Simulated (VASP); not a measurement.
Here is a VASP 6.6.1 calculation.

The input INCAR:

```
ALGO = Normal
EDIFF = 1E-6
ENCUT = 500
GGA = PE
GGA_COMPAT = False
ISIF = 2
ISMEAR = 0
LASPH = True
LCHARG = True
LELF = True
LMAXMIX = 6
LREAL = False
LVHAR = True
LWAVE = False
NBANDS = 24
NELM = 200
PREC = Accurate
SIGMA = 0.1
```

The input KPOINTS:

```
k-points
0
Gamma
  8 8 8
```

The input POSCAR:

```
HoS4
1.0
    5.1939770975      0.0000000000      0.0000000000
    0.0000000000      5.1939770975      0.0000000000
    0.0000000000      0.0000000000      5.1939770975
Ho S
1 4
Direct
    0.0000000000      0.0000000000      0.0000000000
    0.5000000000      0.5000000000      0.5000000000
    0.5000000000      0.0000000000      0.0000000000
    0.0000000000      0.5000000000      0.0000000000
    0.0000000000      0.0000000000      0.5000000000
```

Potentials or basis: VASP PAW PBE potentials, release 64 (Ho_3, S), 4f in core.

Command:

```bash
$ cat potpaw_PBE.64/Ho_3/POTCAR potpaw_PBE.64/S/POTCAR > POTCAR
$ mpirun -np 1 vasp_std > vasp.out
```

(1) Estimate the band gap on the k mesh.

(2) Estimate the pressure.

Results:

(1) zero (an odd number of electrons rules out a gap without spin polarisation).

(2) 0.1 GPa.

Caveat: spin-orbit coupling is left out, which moves the levels of the heavy elements; the 4f electrons are frozen in the core, so they carry no moment and show no levels; the run has no spin polarisation.

Cost: the PBE single point behind this (5 atoms in its input) took 92 s on one MPI rank of AMD EPYC 9R45 (Zen 5). The host was shared with other jobs.
